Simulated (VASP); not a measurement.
WS2, 3 atoms in the cell. Symmetry: R3m, No. 160, trigonal system. The conventional cell has a = 3.327 Å, b = 3.327 Å, c = 19.627 Å, α = 90.00°, β = 90.00°, γ = 120.00°. W (site symmetry 3m) has 6 S at 2.45 Å and 6 W at 3.33 Å within 3.4 Å. S (site symmetry 3m) has 3 W at 2.45 Å and 7 S at 3.03 to 3.33 Å within 3.4 Å. S (site symmetry 3m) has 3 W at 2.45 Å and 7 S at 3.03 to 3.33 Å within 3.4 Å.  This cell differs from its parent crystal: strain +4.9%.

```yaml
Program: VASP 6.6.1
Task: single point
Functional: HSE06
Potentials_or_basis: VASP PAW PBE potentials, release 64 (W_sv, S)
Cutoff: 520 eV
k_mesh: 6 × 6 × 6
Occupations: gaussian, width 0.01 eV
Spin: no spin polarisation
Dipole_correction: no
Grid_for_exact_exchange_PRECFOCK: Normal
Further_INCAR_settings: ALGO = Normal; EDIFF = 1e-06; NBANDS = 20
Share_of_exact_exchange: 0.25
Screening_parameter: 0.2079 1/Å
```

Potentials or basis: VASP PAW PBE potentials, release 64 (W_sv, S).

The run is started by

```console
$ cat potpaw_PBE.64/W_sv/POTCAR potpaw_PBE.64/S/POTCAR > POTCAR
$ cp INCAR.step1 INCAR
$ mpirun -np 4 vasp_std > vasp.out
$ cp INCAR.step2 INCAR
$ mpirun -np 4 vasp_std > vasp.out
```

Hardware: 4 MPI ranks on Intel(R) Xeon(R) 6975P-C (Granite Rapids), with other jobs on the host.

Task: How long does it take, and how much memory?

Result: It took 2.7 h on 4 MPI ranks on Intel(R) Xeon(R) 6975P-C (Granite Rapids), on a shared host, peak memory 0.55 GiB a rank. Counts: k points 32.
